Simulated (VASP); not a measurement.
Set up this calculation in VASP 6.6.1, as the native input.

```
Task                   : electric field gradients
Functional             : PBE
Potentials or basis    : VASP PAW PBE potentials, release 64 (Tm)
Cutoff                 : 520 eV
k mesh                 : 15 × 15 × 15
Occupations            : fermi-dirac, width 0.05 eV
Spin                   : collinear spin, ferromagnetic start
Starting moments       : [2.0] μB
Dipole correction      : no
Further INCAR settings : ALGO = Normal; EDIFF = 1e-08; NBANDS = 22
```

The structure of Tm lies in POSCAR:

```
Tm
1.0
    0.0000000000      2.6752720794      2.5973515334
    2.6752720794      0.0000000000      2.5973515334
    2.6752720794      2.6752720794      0.0000000000
Tm
1
Direct
    0.0000000000      0.0000000000      0.0000000000
```

This cell differs from its parent crystal: x and y stretched by +3 %, z held.

These files were run (other wordings do the same):

INCAR

```
SYSTEM = Tm
PREC = Accurate ; ENCUT = 520
EDIFF = 1E-8 ; ISMEAR = -1
SIGMA = 0.05 ; LREAL = .False.
LASPH = .True. ; NELM = 150
ALGO = Normal ; ISIF = 2
LWAVE = .False. ; LCHARG = .False.
ISPIN = 2 ; MAGMOM = 2
LORBIT = 11 ; LMAXMIX = 6
GGA = PE ; LEFG = .True.
NBANDS = 22
```

KPOINTS

```
regular mesh
0
Gamma
  15 15 15
  0 0 0
```

Potentials or basis: VASP PAW PBE potentials, release 64 (Tm).

Run with:

```sh
$ cat potpaw_PBE.64/Tm/POTCAR > POTCAR
$ mpirun -np 1 vasp_std > vasp.out
```

Results of the run:

```
Pressure                                              : -1.3 GPa
Band gap on the k mesh                                : zero (filled and empty bands overlap)
Net moment                                            : 1.03 μB per cell
Site moments                                          : Tm +1.13 μB
Largest electric field gradient by atom               : Tm +4.3 V/Å²
Valence electrons inside the program's atomic spheres : Tm 21.00
```

Caveat: the cell differs from its parent crystal (x and y stretched by +3 %, z held); the magnetic or orbital state may not be the lowest; without QUAD_EFG the Cq values of the log hold for a quadrupole moment of 1 mb, not for the nuclei; spin-orbit coupling is left out, which moves the levels of the heavy elements; semilocal functionals describe open f shells poorly, which spoils levels, moments and volumes.

Run time: 18 min on 1 thread of Intel(R) Xeon(R) 6975P-C (Granite Rapids), on a shared host, peak memory 0.49 GiB.
